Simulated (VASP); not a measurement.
# C (I4/mmm) in VASP: further runs

The runs below take C through single point, with LDA.

Everything below comes from runs of VASP 6.6.1. Logs are shortened: lines on timing, memory, paths and dates and some standing lists are left out, and cuts for length are marked.

## Step 1: The cell of the first run

It takes space group I4/mmm (No. 139, tetragonal). Conventional cell: a = 4.676 Å, b = 4.676 Å, c = 4.965 Å, α = 90.00°, β = 90.00°, γ = 90.00°. Within 1.9 Å of C (site symmetry m) lie 4 C at 1.44 to 1.62 Å.

## Step 2: Single point, LDA (strain -0.030 along x and y, +0.030 along z)

Contents of INCAR:

```
SYSTEM = C
PREC = Accurate
ENCUT = 1300
EDIFF = 1E-6
ISMEAR = 0
SIGMA = 0.05
LREAL = .FALSE.
LASPH = .TRUE.
NELM = 120
ALGO = Normal
ISIF = 2
LWAVE = .FALSE.
LCHARG = .TRUE.
GGA = CA
LELF = .TRUE.
LVHAR = .TRUE.
NBANDS = 26
GGA_COMPAT = .FALSE.
```

Contents of KPOINTS:

```
regular mesh
0
G
  8 8 8
  0 0 0
```

Contents of POSCAR:

```
C
1.0
   -2.3380863495      2.3380863495      2.4827102475
    2.3380863495     -2.3380863495      2.4827102475
    2.3380863495      2.3380863495     -2.4827102475
C
8
Direct
    0.3254710859      0.0000000000      0.0000000000
    0.6745289141      0.6745289141      0.6745289141
    0.0000000000      0.3254710859      0.0000000000
    0.0000000000      0.0000000000      0.3254710859
    0.0000000000      0.6745289141      0.0000000000
    0.3254710859      0.3254710859      0.3254710859
    0.6745289141      0.0000000000      0.0000000000
    0.0000000000      0.0000000000      0.6745289141
```

Potentials or basis: VASP PAW LDA potentials, release 64 (C_h).

Started as:

```console
> cat potpaw_LDA.64/C_h/POTCAR > POTCAR
> mpirun -np 1 vasp_std > vasp.out
```

OUTCAR:

```text
SYSTEM = C
   PREC = Accurate
   ENCUT = 1300
   EDIFF = 1E-6
   ISMEAR = 0
   LREAL = .FALSE.
   LASPH = .TRUE.
   NELM = 120
   ISIF = 2
   GGA = CA

 ion  position               nearest neighbor table
   1  0.325  0.000  0.000-   7 1.44   6 1.52   8 1.52
   2  0.675  0.675  0.675-   6 1.44   5 1.52   7 1.52
   3  0.000  0.325  0.000-   5 1.44   6 1.52   8 1.52
   4  0.000  0.000  0.325-   8 1.44   7 1.52   5 1.52
   5  0.000  0.675  0.000-   3 1.44   2 1.52   4 1.52
   6  0.325  0.325  0.325-   2 1.44   1 1.52   3 1.52
   7  0.675  0.000  0.000-   1 1.44   2 1.52   4 1.52
   8  0.000  0.000  0.675-   4 1.44   3 1.52   1 1.52

  LATTYP: Found a body centered tetragonal cell.
 ALAT       =     4.6761726990
 C/A-ratio  =     1.0618556701

  Lattice vectors:

 A1 = (  -2.3380863495,   2.3380863495,   2.4827102475)
 A2 = (   2.3380863495,  -2.3380863495,   2.4827102475)
 A3 = (   2.3380863495,   2.3380863495,  -2.4827102475)

Analysis of symmetry for initial positions (statically):
=====================================================================
 Subroutine PRICEL returns:
 Original cell was already a primitive cell.

 Routine SETGRP: Setting up the symmetry group for a
 body centered tetragonal supercell.

 Subroutine GETGRP returns: Found 16 space group operations
 (whereof 16 operations were pure point group operations)
 out of a pool of 16 trial point group operations.

The static configuration has the point symmetry D_4h.

Analysis of symmetry for dynamics (positions and initial velocities):
=====================================================================
 Subroutine PRICEL returns:
 Original cell was already a primitive cell.

 Routine SETGRP: Setting up the symmetry group for a
 body centered tetragonal supercell.

 Subroutine GETGRP returns: Found 16 space group operations
 (whereof 16 operations were pure point group operations)
 out of a pool of 16 trial point group operations.

The dynamic configuration has the point symmetry D_4h.

 Subroutine INISYM returns: Found 16 space group operations
 (whereof 16 operations are pure point group operations),
 and found     1 'primitive' translations

----------------------------------------------------------------------------------------

                                     Primitive cell

  volume of cell :      54.2884

  direct lattice vectors                    reciprocal lattice vectors
    -2.338086350  2.338086350  2.482710248     0.000000000  0.213850100  0.201392813
     2.338086350 -2.338086350  2.482710248     0.213850100  0.000000000  0.201392813
     2.338086350  2.338086350 -2.482710248     0.213850100  0.213850100  0.000000000

  length of vectors
     4.134869494  4.134869494  4.134869494     0.293753179  0.293753179  0.302429712

  position of ions in fractional coordinates (direct lattice)
     0.325471086  1.000000000  0.000000000
     0.674528914  0.674528914  0.674528914
     1.000000000  0.325471086  0.000000000
     0.000000000  0.000000000  0.325471086
     1.000000000  0.674528914  0.000000000
     0.325471086  0.325471086  0.325471086
     0.674528914  1.000000000  0.000000000
     0.000000000  0.000000000  0.674528914

  ion indices of the primitive-cell ions
   primitive index   ion index
                 1           1
                 2           2
                 3           3
                 4           4
                 5           5
                 6           6
                 7           7
                 8           8

----------------------------------------------------------------------------------------

 KPOINTS: regular mesh

Automatic generation of k-mesh.
 Grid dimensions read from file:
 generate k-points for:    8    8    8

 Generating k-lattice:

  Cartesian coordinates                     Fractional coordinates (reciprocal lattice)
     0.000000000  0.026731263  0.025174102     0.125000000 -0.000000000  0.000000000
     0.026731263  0.000000000  0.025174102    -0.000000000  0.125000000  0.000000000
     0.026731263  0.026731263  0.000000000     0.000000000  0.000000000  0.125000000

  Length of vectors
     0.036719147  0.036719147  0.037803714

  Shift w.r.t. Gamma in fractional coordinates (k-lattice)
     0.000000000  0.000000000  0.000000000

 Subroutine IBZKPT returns following result:
 ===========================================

 Found     59 irreducible k-points:

 Following reciprocal coordinates:
            Coordinates               Weight
  0.000000  0.000000  0.000000      1.000000
  0.125000  0.000000  0.000000      8.000000
  0.250000  0.000000  0.000000      8.000000
  0.375000  0.000000  0.000000      8.000000
  0.500000  0.000000  0.000000      4.000000
  0.125000  0.125000  0.000000      8.000000
[... 16 lines left out ...]
  0.250000  0.125000  0.125000     16.000000
  0.375000  0.125000  0.125000      8.000000
 [... further k-points ...]
   k-points           NKPTS =     59   k-points in BZ     NKDIM =     59   number of bands    NBANDS=     26
   number of dos      NEDOS =    301   number of ions     NIONS =      8
   total plane-waves  NPLWV = 125000
   dimension x,y,z NGX =    50 NGY =   50 NGZ =   50
   dimension x,y,z NGXF=   100 NGYF=  100 NGZF=  100
   ions per type =               8
   NGX,Y,Z   is equivalent  to a cutoff of  20.10, 20.10, 20.10 a.u.
   NGXF,Y,Z  is equivalent  to a cutoff of  40.21, 40.21, 40.21 a.u.
 SYSTEM =  C
   PREC   = accura    normal or accurate (medium, high low for compatibility)
   ISTART =      0    job   : 0-new  1-cont  2-samecut
   ICHARG =      2    charge: 1-file 2-atom 10-const
   ISPIN  =      1    spin polarized calculation?
   LNONCOLLINEAR =      F non collinear calculations
   LSORBIT =      F    spin-orbit coupling
   LASPH  =      T    aspherical Exc in radial PAW
   ENCUT  = 1300.0 eV  95.55 Ry    9.77 a.u.  12.16 12.16 12.16*2*pi/ulx,y,z
   NELM   =    120;   NELMIN=  2; NELMDL= -5     # of ELM steps
   EDIFF  = 0.1E-05   stopping-criterion for ELM
   LREAL  =      F    real-space projection
   EDIFFG = 0.1E-04   stopping-criterion for IOM
   NSW    =      0    number of steps for IOM
   IBRION =     -1    ionic relax: 0-MD 1-quasi-New 2-CG
   NFREE  =      0    steps in history (QN), initial steepest desc. (CG)
   ISIF   =      2    stress and relaxation
   ISYM   =      2    0-nonsym 1-usesym 2-fastsym
   POTIM  = 0.5000    time-step for ionic-motion
   TEBEG  =    0.0;   TEEND  =   0.0 temperature during run
   PSTRESS=    0.0 pullay stress
   NELECT =      32.0000    total number of electrons
   NUPDOWN=      -1.0000    fix difference up-down
   EMIN   =  10.00;   EMAX   =-10.00  energy-range for DOS
   EFERMI =   0.00;   METHOD = LEGACY
   ISMEAR =     0;   SIGMA  =   0.05  broadening in eV -4-tet -1-fermi 0-gaus
   EFERMI_NEDOS =   21; number of points for ismear=-14 and -15
   IALGO  =     38    algorithm
   IMIX   =      4    mixing-type and parameters
     AMIX     =   0.40;   BMIX     =  1.00
     AMIX_MAG =   1.60;   BMIX_MAG =  1.00
  volume/ion in A,a.u.               =       6.79        45.79
  Fermi-wavevector in a.u.,A,eV,Ry     =   1.372637  2.593908 25.635186  1.884133
  Thomas-Fermi vector in A             =   2.498226
   LORBIT       =      0    0 simple, 1 ext, 2 COOP (PROOUT), +10 PAW based schemes
   GGA     = CA    functional components
   LHFCALC =     F    Hartree Fock is set to
   AEXX    =    0.0000 exact exchange contribution
   IVDW    =     0    specifies the selected vdW correction
   LEPSILON=     F    determine dielectric tensor
   LRPA    =     F    only Hartree local field effects (RPA)
 non-spin polarized calculation
 Gauss-broadening in eV      SIGMA  =   0.05
  energy-cutoff  :     1300.00
  volume of cell :       54.29
 maximum number of plane-waves:      5826
 NGX is ok and might be reduce to    50

 number of electron      32.0000000 magnetization

 Free energy of the ion-electron system (eV)
  ---------------------------------------------------
  ext. energy  EPLUGINS =         0.00000000
  ---------------------------------------------------
  free energy    TOTEN  =       -75.03526773 eV

  energy without entropy =      -75.03526773  energy(sigma->0) =      -75.03526773

 E-fermi :   8.6654     XC(G=0): -12.2827

 val. band max:        8.4465839247   @ k =   0.0000   0.0000   0.0000
 cond. band min:      10.4371028621   @ k =  -0.1250  -0.1250   0.1250
 fundamental gap:      1.9905189374
 Fermi energy:         8.6654286878

 k-point     1 :       0.0000    0.0000    0.0000
  band No.  band energies     occupation
      1     -13.2291      2.00000
      2      -5.6209      2.00000
      3      -4.4426      2.00000
      4      -4.4426      2.00000
      5      -3.9474      2.00000
      6      -3.9474      2.00000
[... 18 lines left out ...]
     25      19.5183      0.00000
     26      20.4067      0.00000

 k-point     2 :       0.1250    0.0000    0.0000
  band No.  band energies     occupation
      1     -13.1310      2.00000
      2      -6.2431      2.00000
      3      -5.0248      2.00000
      4      -4.8556      2.00000
      5      -3.9502      2.00000
      6      -3.7318      2.00000
[... 18 lines left out ...]
     25      19.4784      0.00000
     26      19.8768      0.00000

 k-point     3 :       0.2500    0.0000    0.0000
  band No.  band energies     occupation
      1     -12.8631      2.00000
      2      -7.3898      2.00000
      3      -5.6374      2.00000
      4      -4.8697      2.00000
      5      -4.0505      2.00000
      6      -3.8737      2.00000
[... 572 lines left out ...]
 k-point    23 :       0.2500    0.1250    0.1250
  band No.  band energies     occupation
      1     -12.4302      2.00000
      2      -8.1931      2.00000
      3      -6.5784      2.00000
      4      -6.1190      2.00000
      5      -3.2248      2.00000
      6      -2.6381      2.00000
[... 18 lines left out ...]
     25      20.0274      0.00000
     26      20.4438      0.00000

 k-point    24 :       0.3750    0.1250    0.1250
  band No.  band energies     occupation
      1     -12.2966      2.00000
      2      -8.4225      2.00000
      3      -6.8245      2.00000
      4      -6.1723      2.00000
      5      -3.2359      2.00000
      6      -2.5936      2.00000
[... 18 lines left out ...]
     25      20.2608      0.00000
     26      20.4968      0.00000

 [... further k-points ...]

------------------------ aborting loop because EDIFF is reached ----------------------------------------

  FORCE on cell =-STRESS in cart. coord.  units (eV):
  Direction    XX          YY          ZZ          XY          YZ          ZX
  --------------------------------------------------------------------------------------
  -------------------------------------------------------------------------------------
  Total        8.6331571      8.6331571     -3.7543246      0.0000000      0.0000000      0.0000000
  in kB      254.7845591    254.7845591   -110.7988559      0.0000000      0.0000000      0.0000000
  external PRESSURE =     132.9234208 kB  Pullay stress =       0.0000000 kB

 VOLUME and BASIS-vectors are now :
 -----------------------------------------------------------------------------
  energy-cutoff  :     1300.00
  volume of cell :       54.29
      direct lattice vectors                 reciprocal lattice vectors
    -2.338086350  2.338086350  2.482710248     0.000000000  0.213850100  0.201392813
     2.338086350 -2.338086350  2.482710248     0.213850100  0.000000000  0.201392813
     2.338086350  2.338086350 -2.482710248     0.213850100  0.213850100  0.000000000

 POSITION                                       TOTAL-FORCE (eV/Angst)
 -----------------------------------------------------------------------------------
     -0.76098      0.76098      0.80805        -0.754781      0.754781     -0.766062
      1.57711      1.57711      1.67466        -0.754781     -0.754781      0.766062
      0.76098     -0.76098      0.80805         0.754781     -0.754781     -0.766062
      0.76098      0.76098     -0.80805         0.754781      0.754781      0.766062
      1.57711     -1.57711      1.67466        -0.754781      0.754781      0.766062
      0.76098      0.76098      0.80805         0.754781      0.754781     -0.766062
     -1.57711      1.57711      1.67466         0.754781     -0.754781      0.766062
      1.57711      1.57711     -1.67466        -0.754781     -0.754781     -0.766062
 -----------------------------------------------------------------------------------
    total drift:                               -0.000000     -0.000000      0.000000

  FREE ENERGIE OF THE ION-ELECTRON SYSTEM (eV)
  ---------------------------------------------------
  free  energy   TOTEN  =       -75.0352677265 eV

  energy  without entropy=      -75.0352677265  energy(sigma->0) =      -75.03526773
```

It took 6.5 min on 1 thread of AMD EPYC 7R43 (Zen 3), shared host; peak memory 0.36 GiB.

Results:

- Free energy: -75.0353 eV
- Pressure: 13.3 GPa
- Largest force: 1.314 eV/Å
- Band gap on the k mesh: 1.99 eV (least direct gap 2.30 eV)

Forces on the atoms (eV/Å):
```
C   -0.755  0.755 -0.766
C   -0.755 -0.755  0.766
C    0.755 -0.755 -0.766
C    0.755  0.755  0.766
C   -0.755  0.755  0.766
C    0.755  0.755 -0.766
C    0.755 -0.755  0.766
C   -0.755 -0.755 -0.766
```

Stress tensor (GPa, compression positive):
```
 25.48   0.00   0.00
  0.00  25.48   0.00
  0.00   0.00 -11.08
```

Levels at points of the mesh, in eV from the valence-band top:
| k point | band 14 | band 15 | band 16 | band 17 | band 18 | band 19 |
| --- | --- | --- | --- | --- | --- | --- |
| (0.00, 0.00, 0.00) | -0.85 | -0.85 | 0.00 | 2.30 | 4.81 | 4.81 |
| (0.50, 0.00, 0.00) | -3.20 | -2.92 | -2.31 | 3.52 | 5.50 | 6.14 |
| (0.50, 0.50, 0.00) | -2.98 | -2.65 | -2.25 | 3.93 | 3.99 | 5.09 |
| (0.50, 0.50, 0.50) | -0.78 | -0.02 | -0.02 | 3.54 | 5.14 | 5.14 |

Caveat: the cell differs from its parent crystal (strain -0.030 along x and y, +0.030 along z); the stress differs along the axes, from -11 to 25 GPa; forces of over 1 eV/Å act on the atoms, so gaps and moduli don't describe the material at rest.

[end of part 1 of 2]
